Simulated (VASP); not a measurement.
Here is a VASP 6.6.1 calculation.

Contents of INCAR:

```
ALGO = Normal
EDIFF = 1E-6
EDIFFG = -0.08
ENCUT = 600
GGA = PE
IBRION = 2
ISIF = 3
ISMEAR = 0
LASPH = True
LCHARG = False
LREAL = False
LWAVE = False
NELM = 60
NSW = 36
PREC = Accurate
SIGMA = 0.2
```

Contents of KPOINTS:

```
k-points
0
Gamma
  5 5 5
```

The input POSCAR:

```
GaP2
1.0
    1.8500000000      1.0680980000      9.9000000000
   -1.8500000000      1.0680980000      9.9000000000
    0.0000000000     -2.1361960000      9.9000000000
Ga P
2 4
Direct
    0.2581000000      0.2581000000      0.2581000000
    0.7419000000      0.7419000000      0.7419000000
    0.1787000000      0.1787000000      0.1787000000
    0.8213000000      0.8213000000      0.8213000000
    0.6268000000      0.6268000000      0.6268000000
    0.3732000000      0.3732000000      0.3732000000
```

Potentials or basis: VASP PAW PBE potentials, release 64 (Ga_d, P).

Command:

```bash
$ cat potpaw_PBE.64/Ga_d/POTCAR potpaw_PBE.64/P/POTCAR > POTCAR
$ mpirun -np 1 vasp_std > vasp.out
```

Task: Estimate the band gap on the k mesh.

Result: Zero (bands 23 and 24 overlap by 0.15 eV).

Task: Predict the relaxed cell.

Result: a = 10.179 Å, b = 10.179 Å, c = 10.179 Å, α = 21.68°, β = 21.68°, γ = 21.68°.

The path:
```csv
step,energy change (eV),largest force (eV/Å),pressure (GPa),volume (Å³)
1,0.0000,1.0000,1.94,117.37
2,-0.1367,0.6060,0.16,121.44
3,-0.2070,0.4931,-1.54,126.86
4,-0.2889,0.1706,0.23,124.51
5,-0.2965,0.0943,0.99,123.61
6,-0.3103,0.1640,-0.27,125.86
7,-0.3109,0.1209,-0.08,125.47
8,-0.3142,0.0815,-0.10,125.74
9,-0.3155,0.0396,-0.11,126.07
```

Caveat: the k points lie up to 0.38 Å⁻¹ apart in the final cell; semilocal functionals underestimate gaps, and a narrow one can read as zero; the relaxation stopped at a loose force limit of 0.08 eV/Å, so its end isn't a converged minimum.

The PBE cell relaxation behind this (6 atoms in its input) took 61 min of wall time on one MPI rank of Intel Xeon Platinum 8259CL (Skylake/Cascade Lake). The host was shared with other jobs.
